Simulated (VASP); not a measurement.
# Ta2Al5 (P3m1) in VASP: single point with PBE

Aim: the single point of Ta2Al5 with PBE.

Program: VASP 6.6.1. These are calculated values, not measurements. Logs are shortened: lines on timing, memory, paths and dates and some standing lists are left out, and cuts for length are marked.

### 1 The cell of the first run

It takes space group P3m1 (No. 156, trigonal). The conventional cell has a = 4.478 Å, b = 4.478 Å, c = 8.167 Å, α = 90.00°, β = 90.00°, γ = 120.00°. Ta (site symmetry 3m) has 11 Al at 2.70 to 3.22 Å and 3 Ta at 2.80 Å within 3.6 Å. Ta (site symmetry 3m) has 10 Al at 2.72 to 3.19 Å and 3 Ta at 2.80 Å within 3.6 Å. Al (site symmetry 3m) has 4 Al at 2.56 to 2.74 Å and 4 Ta at 2.83 to 3.12 Å within 3.4 Å. Al (site symmetry 3m) has 7 Al at 2.56 to 3.27 Å and 1 Ta at 2.78 Å within 3.4 Å. Within 3.6 Å of Al (site symmetry 3m) lie 4 Al at 2.69 to 2.74 Å and 6 Ta at 2.72 to 3.22 Å. Within 3.6 Å of Al (site symmetry 3m) lie 7 Al at 2.69 to 3.27 Å and 6 Ta at 2.70 to 3.19 Å. Al (site symmetry 3m) has 6 Al at 2.74 to 2.81 Å and 4 Ta at 2.77 to 3.08 Å within 3.6 Å.

The cell was generated, and may not be a known phase.

### 2 Single point, PBE

File INCAR:

```
PREC = Accurate
ENCUT = 500
EDIFF = 1E-6
ISMEAR = 0
SIGMA = 0.2
LREAL = F
LASPH = T
NELM = 120
ALGO = Normal
ISIF = 2
LWAVE = F
LCHARG = T
GGA = PE
LELF = T
LVHAR = T
NBANDS = 28
GGA_COMPAT = F
```

File KPOINTS:

```
regular mesh
0
Gamma
  5 5 2
```

File POSCAR:

```
Ta2Al5
1.0
    4.4781651502      0.0000000000      0.0000000000
   -2.2390825751      3.8782047824      0.0000000000
    0.0000000000      0.0000000000      8.1671298920
Ta Al
2 5
Direct
    0.6666666667      0.3333333333      0.4259278374
    0.3333333333      0.6666666667      0.2929498234
    0.6666666667      0.3333333333      0.0796665604
    0.6666666667      0.3333333333      0.7657825292
    0.0000000000      0.0000000000      0.1907220290
    0.0000000000      0.0000000000      0.5206971505
    0.3333333333      0.6666666667      0.6316191500
```

Potentials or basis: VASP PAW PBE potentials, release 64 (Ta_pv, Al).

Started as:

```
cat potpaw_PBE.64/Ta_pv/POTCAR potpaw_PBE.64/Al/POTCAR > POTCAR
mpirun -np 1 vasp_std > vasp.out
```

OUTCAR:

```text
PREC = Accurate
   ENCUT = 500
   EDIFF = 1E-6
   ISMEAR = 0
   LREAL = F
   LASPH = T
   NELM = 120
   ISIF = 2
   GGA = PE

 ion  position               nearest neighbor table
   1  0.667  0.333  0.426-   6 2.70   6 2.70   6 2.70   4 2.78   2 2.80   2 2.80   2 2.80   3 2.83
                             7 3.08   7 3.08   7 3.08   5 3.22   5 3.22   5 3.22
   2  0.333  0.667  0.293-   5 2.72   5 2.72   5 2.72   7 2.77   1 2.80   1 2.80   1 2.80   3 3.12
                             3 3.12   3 3.12   6 3.19   6 3.19   6 3.19
   3  0.667  0.333  0.080-   4 2.56   5 2.74   5 2.74   5 2.74   1 2.83   2 3.12   2 3.12   2 3.12

   4  0.667  0.333  0.766-   3 2.56   1 2.78   7 2.81   7 2.81   7 2.81   6 3.27   6 3.27   6 3.27

   5  0.000  0.000  0.191-   6 2.69   2 2.72   2 2.72   2 2.72   3 2.74   3 2.74   3 2.74   1 3.22
                             1 3.22   1 3.22
   6  0.000  0.000  0.521-   5 2.69   1 2.70   1 2.70   1 2.70   7 2.74   7 2.74   7 2.74   2 3.19
                             2 3.19   2 3.19   4 3.27   4 3.27   4 3.27
   7  0.333  0.667  0.632-   6 2.74   6 2.74   6 2.74   2 2.77   4 2.81   4 2.81   4 2.81   1 3.08
                             1 3.08   1 3.08

  LATTYP: Found a hexagonal cell.
 ALAT       =     4.4781651502
 C/A-ratio  =     1.8237670157

  Lattice vectors:

 A1 = (   4.4781651502,   0.0000000000,   0.0000000000)
 A2 = (  -2.2390825751,   3.8782047824,   0.0000000000)
 A3 = (   0.0000000000,   0.0000000000,   8.1671298920)

Analysis of symmetry for initial positions (statically):
=====================================================================
 Subroutine PRICEL returns:
 Original cell was already a primitive cell.

 Routine SETGRP: Setting up the symmetry group for a
 hexagonal supercell.

 Subroutine GETGRP returns: Found  6 space group operations
 (whereof  6 operations were pure point group operations)
 out of a pool of 24 trial point group operations.

The static configuration has the point symmetry C_3v.

Analysis of symmetry for dynamics (positions and initial velocities):
=====================================================================
 Subroutine PRICEL returns:
 Original cell was already a primitive cell.

 Routine SETGRP: Setting up the symmetry group for a
 hexagonal supercell.

 Subroutine GETGRP returns: Found  6 space group operations
 (whereof  6 operations were pure point group operations)
 out of a pool of 24 trial point group operations.

The dynamic configuration has the point symmetry C_3v.

 Subroutine INISYM returns: Found  6 space group operations
 (whereof  6 operations are pure point group operations),
 and found     1 'primitive' translations

----------------------------------------------------------------------------------------

                                     Primitive cell

  volume of cell :     141.8405

  direct lattice vectors                    reciprocal lattice vectors
     4.478165150  0.000000000  0.000000000     0.223305744  0.128925631  0.000000000
    -2.239082575  3.878204782  0.000000000     0.000000000  0.257851263  0.000000000
     0.000000000  0.000000000  8.167129892     0.000000000  0.000000000  0.122442034

  length of vectors
     4.478165150  4.478165150  8.167129892     0.257851263  0.257851263  0.122442034

  position of ions in fractional coordinates (direct lattice)
     0.666666667  0.333333333  0.425927837
     0.333333333  0.666666667  0.292949823
     0.666666667  0.333333333  0.079666560
     0.666666667  0.333333333  0.765782529
     0.000000000  0.000000000  0.190722029
     0.000000000  0.000000000  0.520697150
     0.333333333  0.666666667  0.631619150

  ion indices of the primitive-cell ions
   primitive index   ion index
                 1           1
                 2           2
                 3           3
                 4           4
                 5           5
                 6           6
                 7           7

----------------------------------------------------------------------------------------

 KPOINTS: regular mesh

Automatic generation of k-mesh.
 Grid dimensions read from file:
 generate k-points for:    5    5    2

 Generating k-lattice:

  Cartesian coordinates                     Fractional coordinates (reciprocal lattice)
     0.044661149  0.025785126  0.000000000     0.200000000  0.000000000  0.000000000
     0.000000000  0.051570253  0.000000000     0.000000000  0.200000000  0.000000000
     0.000000000  0.000000000  0.061221017     0.000000000  0.000000000  0.500000000

  Length of vectors
     0.051570253  0.051570253  0.061221017

  Shift w.r.t. Gamma in fractional coordinates (k-lattice)
     0.000000000  0.000000000  0.000000000

 Subroutine IBZKPT returns following result:
 ===========================================

 Found     10 irreducible k-points:

 Following reciprocal coordinates:
            Coordinates               Weight
  0.000000  0.000000  0.000000      1.000000
  0.200000  0.000000  0.000000      6.000000
  0.400000  0.000000  0.000000      6.000000
  0.200000  0.200000  0.000000      6.000000
  0.400000  0.200000  0.000000      6.000000
  0.000000  0.000000  0.500000      1.000000
  0.200000  0.000000  0.500000      6.000000
  0.400000  0.000000  0.500000      6.000000
  0.200000  0.200000  0.500000      6.000000
  0.400000  0.200000  0.500000      6.000000
   k-points           NKPTS =     10   k-points in BZ     NKDIM =     10   number of bands    NBANDS=     28
   number of dos      NEDOS =    301   number of ions     NIONS =      7
   total plane-waves  NPLWV =  77760
   dimension x,y,z NGX =    36 NGY =   36 NGZ =   60
   dimension x,y,z NGXF=    72 NGYF=   72 NGZF=  120
   ions per type =               2   5
   NGX,Y,Z   is equivalent  to a cutoff of  13.36, 13.36, 12.21 a.u.
   NGXF,Y,Z  is equivalent  to a cutoff of  26.73, 26.73, 24.43 a.u.
 SYSTEM =  unknown system
   PREC   = accura    normal or accurate (medium, high low for compatibility)
   ISTART =      0    job   : 0-new  1-cont  2-samecut
   ICHARG =      2    charge: 1-file 2-atom 10-const
   ISPIN  =      1    spin polarized calculation?
   LNONCOLLINEAR =      F non collinear calculations
   LSORBIT =      F    spin-orbit coupling
   LASPH  =      T    aspherical Exc in radial PAW
   ENCUT  =  500.0 eV  36.75 Ry    6.06 a.u.   8.16  8.16 14.89*2*pi/ulx,y,z
   NELM   =    120;   NELMIN=  2; NELMDL= -5     # of ELM steps
   EDIFF  = 0.1E-05   stopping-criterion for ELM
   LREAL  =      F    real-space projection
   EDIFFG = 0.1E-04   stopping-criterion for IOM
   NSW    =      0    number of steps for IOM
   IBRION =     -1    ionic relax: 0-MD 1-quasi-New 2-CG
   NFREE  =      0    steps in history (QN), initial steepest desc. (CG)
   ISIF   =      2    stress and relaxation
   ISYM   =      2    0-nonsym 1-usesym 2-fastsym
   POTIM  = 0.5000    time-step for ionic-motion
   TEBEG  =    0.0;   TEEND  =   0.0 temperature during run
   PSTRESS=    0.0 pullay stress
   NELECT =      37.0000    total number of electrons
   NUPDOWN=      -1.0000    fix difference up-down
   EMIN   =  10.00;   EMAX   =-10.00  energy-range for DOS
   EFERMI =   0.00;   METHOD = LEGACY
   ISMEAR =     0;   SIGMA  =   0.20  broadening in eV -4-tet -1-fermi 0-gaus
   EFERMI_NEDOS =   21; number of points for ismear=-14 and -15
   IALGO  =     38    algorithm
   IMIX   =      4    mixing-type and parameters
     AMIX     =   0.40;   BMIX     =  1.00
     AMIX_MAG =   1.60;   BMIX_MAG =  1.00
  volume/ion in A,a.u.               =      20.26       136.74
  Fermi-wavevector in a.u.,A,eV,Ry     =   1.046025  1.976700 14.887057  1.094168
  Thomas-Fermi vector in A             =   2.180845
   LORBIT       =      0    0 simple, 1 ext, 2 COOP (PROOUT), +10 PAW based schemes
   GGA     = PE    functional components
   LHFCALC =     F    Hartree Fock is set to
   AEXX    =    0.0000 exact exchange contribution
   IVDW    =     0    specifies the selected vdW correction
   LEPSILON=     F    determine dielectric tensor
   LRPA    =     F    only Hartree local field effects (RPA)
 non-spin polarized calculation
 Gauss-broadening in eV      SIGMA  =   0.20
  energy-cutoff  :      500.00
  volume of cell :      141.84
 maximum number of plane-waves:      3618
 NGX is ok and might be reduce to    36

 number of electron      36.9999998 magnetization

 Free energy of the ion-electron system (eV)
  ---------------------------------------------------
  ext. energy  EPLUGINS =         0.00000000
  ---------------------------------------------------
  free energy    TOTEN  =       -40.99992891 eV

  energy without entropy =      -40.89715198  energy(sigma->0) =      -40.94854044

 E-fermi :   5.2777     XC(G=0):  -9.9135

 val. band max:        5.2503947372   @ k =   0.4000   0.0000   0.0000
 cond. band min:       5.2923458414   @ k =   0.2000   0.0000   0.5000
 fundamental gap:      0.0419511041
 Fermi energy:         5.2777169643

 k-point     1 :       0.0000    0.0000    0.0000
  band No.  band energies     occupation
      1     -28.8578      2.00000
      2     -28.8578      2.00000
      3     -28.8222      2.00000
      4     -28.6400      2.00000
      5     -28.3491      2.00000
      6     -28.3491      2.00000
[... 20 lines left out ...]
     27       8.9675      0.00000
     28       8.9675      0.00000

 k-point     2 :       0.2000    0.0000    0.0000
  band No.  band energies     occupation
      1     -28.9056      2.00000
      2     -28.8786      2.00000
      3     -28.8087      2.00000
      4     -28.6063      2.00000
      5     -28.3530      2.00000
      6     -28.3285      2.00000
[... 240 lines left out ...]
 k-point    10 :       0.4000    0.2000    0.5000
  band No.  band energies     occupation
      1     -28.9439      2.00000
      2     -28.9249      2.00000
      3     -28.8404      2.00000
      4     -28.4989      2.00000
      5     -28.4068      2.00000
      6     -28.2756      2.00000
[... 20 lines left out ...]
     27       9.1064      0.00000
     28       9.6584      0.00000

------------------------ aborting loop because EDIFF is reached ----------------------------------------

  FORCE on cell =-STRESS in cart. coord.  units (eV):
  Direction    XX          YY          ZZ          XY          YZ          ZX
  --------------------------------------------------------------------------------------
  -------------------------------------------------------------------------------------
  Total        0.3423926      0.3423926      0.0060056      0.0000000     -0.0000000      0.0000000
  in kB        3.8675382      3.8675382      0.0678375      0.0000000     -0.0000000      0.0000000
  external PRESSURE =       2.6009713 kB  Pullay stress =       0.0000000 kB

 VOLUME and BASIS-vectors are now :
 -----------------------------------------------------------------------------
  energy-cutoff  :      500.00
  volume of cell :      141.84
      direct lattice vectors                 reciprocal lattice vectors
     4.478165150  0.000000000  0.000000000     0.223305744  0.128925631  0.000000000
    -2.239082575  3.878204782  0.000000000     0.000000000  0.257851263  0.000000000
     0.000000000  0.000000000  8.167129892     0.000000000  0.000000000  0.122442034

 POSITION                                       TOTAL-FORCE (eV/Angst)
 -----------------------------------------------------------------------------------
      2.23908      1.29273      3.47861         0.000000     -0.000000      0.040877
     -0.00000      2.58547      2.39256        -0.000000     -0.000000      0.050303
      2.23908      1.29273      0.65065         0.000000     -0.000000     -0.023855
      2.23908      1.29273      6.25425        -0.000000     -0.000000     -0.032353
      0.00000      0.00000      1.55765        -0.000000     -0.000000      0.002442
      0.00000      0.00000      4.25260        -0.000000      0.000000     -0.013060
     -0.00000      2.58547      5.15852        -0.000000     -0.000000     -0.024354
 -----------------------------------------------------------------------------------
    total drift:                                0.000000     -0.000000     -0.000182

  FREE ENERGIE OF THE ION-ELECTRON SYSTEM (eV)
  ---------------------------------------------------
  free  energy   TOTEN  =       -40.9999289090 eV

  energy  without entropy=      -40.8971519805  energy(sigma->0) =      -40.94854044
```

It took 68 s on 1 thread of Intel Xeon 8481C, shared host; peak memory 0.27 GiB.

What came out:

* Free energy: -40.9999 eV
* Pressure: 0.3 GPa
* Largest force: 0.050 eV/Å
* Band gap on the k mesh: zero (an odd number of electrons rules out a gap without spin polarisation)

Forces in eV/Å, atoms in the order of the input:
```
Ta   0.000  0.000  0.041
Ta   0.000  0.000  0.050
Al   0.000  0.000 -0.024
Al   0.000  0.000 -0.032
Al   0.000  0.000  0.002
Al   0.000  0.000 -0.013
Al   0.000  0.000 -0.024
```

Caveat: the k points lie up to 0.38 Å⁻¹ apart, too coarse for converged energies and pressures of a metal; spin-orbit coupling is left out, which moves the levels of the heavy elements.

The gap in the log of VASP goes by the Fermi energy; the results here count the filled bands.